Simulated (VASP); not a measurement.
Input of a VASP 6.6.1 run:

File INCAR:

```
PREC     = Accurate       # precision mode
ENCUT    = 520            # plane-wave cutoff, eV
EDIFF    = 1E-7           # SCF threshold, eV
ISMEAR   = -1             # smearing method
SIGMA    = 0.15           # smearing width, eV
LREAL    = False          # projectors in reciprocal space
LASPH    = True           # aspherical terms in the spheres
NELM     = 60             # most SCF steps
ALGO     = Normal         # electronic algorithm
ISIF     = 2              # what is computed and relaxed
LWAVE    = False          # write WAVECAR
LCHARG   = False          # write CHGCAR
GGA      = CA             # functional
NBANDS   = 18             # bands
```

Contents of KPOINTS:

```
Automatic mesh
0
Gamma
  12 12 8
```

The input POSCAR:

```
Sc
1.0
    3.2252108422      0.0000000028      0.0000000000
   -1.6126054235      2.7931145205      0.0000000000
    0.0000000000      0.0000000000      5.0312470971
Sc
2
Direct
    0.3333333333      0.6666666667      0.2500000000
    0.6666666667      0.3333333333      0.7500000000
```

Potentials or basis: VASP PAW LDA potentials, release 64 (Sc_sv).

The run is started by

```bash
$ cat potpaw_LDA.64/Sc_sv/POTCAR > POTCAR
$ mpirun -np 1 vasp_std > vasp.out
```

Question: Predict the pressure.

Answer: 0.1 GPa.

Question: Predict the band gap on the k mesh.

Answer: Zero (bands 11 and 12 overlap by 1.59 eV).

Run time: the LDA single point behind this (2 atoms in its input) took 49 s of wall time on one MPI rank of Intel Xeon Platinum 8259CL (Skylake/Cascade Lake). The host was shared, so the time is rough.
